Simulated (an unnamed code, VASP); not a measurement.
**KMgF3: VASP beside the unnamed code**

The input INCAR:

```
  PREC = Accurate
  ENCUT = 600
  EDIFF = 1E-6
  ISMEAR = 0
  SIGMA = 0.02
  LREAL = F
  LASPH = T
  NELM = 80
  ALGO = Normal
  ISIF = 3
  LWAVE = F
  LCHARG = F
  GGA = PE
  IBRION = 2
  NSW = 80
  EDIFFG = -0.01
```

KPOINTS

```
regular mesh
0
Gamma
  6 6 6
```

The input POSCAR:

```
KMgF3
1.0
    4.3031290614      0.0000000000      0.0000000000
    0.0000000000      4.3031290614      0.0000000000
    0.0000000000      0.0000000000      4.3031290614
Mg K F
1 1 3
Direct
    0.0000000000      0.0000000000      0.0000000000
    0.5000000000      0.5000000000      0.5000000000
    0.5000000000      0.0000000000      0.0000000000
    0.0000000000      0.5000000000      0.0000000000
    0.0000000000      0.0000000000      0.5000000000
```

Input for the unnamed code:

```yaml
crystal:
  lattice:
    - [4.3031290614, 0.0, 0.0]
    - [0.0, 4.3031290614, 0.0]
    - [0.0, 0.0, 4.3031290614]
  atoms:
    - { symbol: Mg, position: [0.0, 0.0, 0.0] }
    - { symbol: K, position: [0.5, 0.5, 0.5] }
    - { symbol: F, position: [0.5, 0.0, 0.0] }
    - { symbol: F, position: [0.0, 0.5, 0.0] }
    - { symbol: F, position: [0.0, 0.0, 0.5] }
basis:
  ecutwfc: 420
kpoints:
  mp_grid: { grid: [6, 6, 6] }
hamiltonian:
  xc: pbe
scf:
  occupations: { method: gaussian, width: 0.02 }
output:
  forces: true
  stress: true
  eigenvalues: true
  write_density: true
  write_potential: true
  elf: true
  volumetric_format: npy
relax:
  adjacent_minimum: "off"
  f_tol: 0.01
  max_steps: 60
  cell: { stress_tol: 0.1 }
```

Alike in both runs: task relaxation of cell and atoms; functional PBE; k mesh 6 × 6 × 6; occupations gaussian, width 0.02 eV; no spin polarisation.

|  | VASP | unnamed code |
| --- | --- | --- |
| version | VASP 6.6.1 | unnamed code |
| potentials or method | VASP PAW PBE potentials, release 64 (Mg, K_sv, F), cutoff 600 eV | scalar-relativistic, plane waves, PAW |
| valence electrons in the cell | 32 | 40 |

```tsv
	VASP	unnamed code	unnamed code less VASP
gap on the k mesh at the Fermi level, each at its own relaxed structure (eV)	7.00	6.96	-0.043
relaxed volume (Å³/atom)	13.20	13.33	+0.131
relaxed length of the cell vector where the two differ most (Å)	4.041	4.054	+0.0133
```

VASP's potentials hold 32 valence electrons a cell and the unnamed code's 40, so a difference there can come from the potentials and not from the codes.

Noted on VASP's run: the volume moved by over 15 %.

Run times:

- unnamed code: 26 s of wall time on 1 thread of an Intel Xeon Platinum 8259CL (Skylake/Cascade Lake), started by `dft run input.yaml --threads 1 --pin off --max-ram 2560MiB --backend cpu --events-out ev --progress --plain --runs-dir out`.

Each run was timed once on a host shared with other jobs, which can slow it. The unnamed code's time covers its whole relaxation, of 8 steps. The unnamed code was a development build. These times show the scale of the cost.
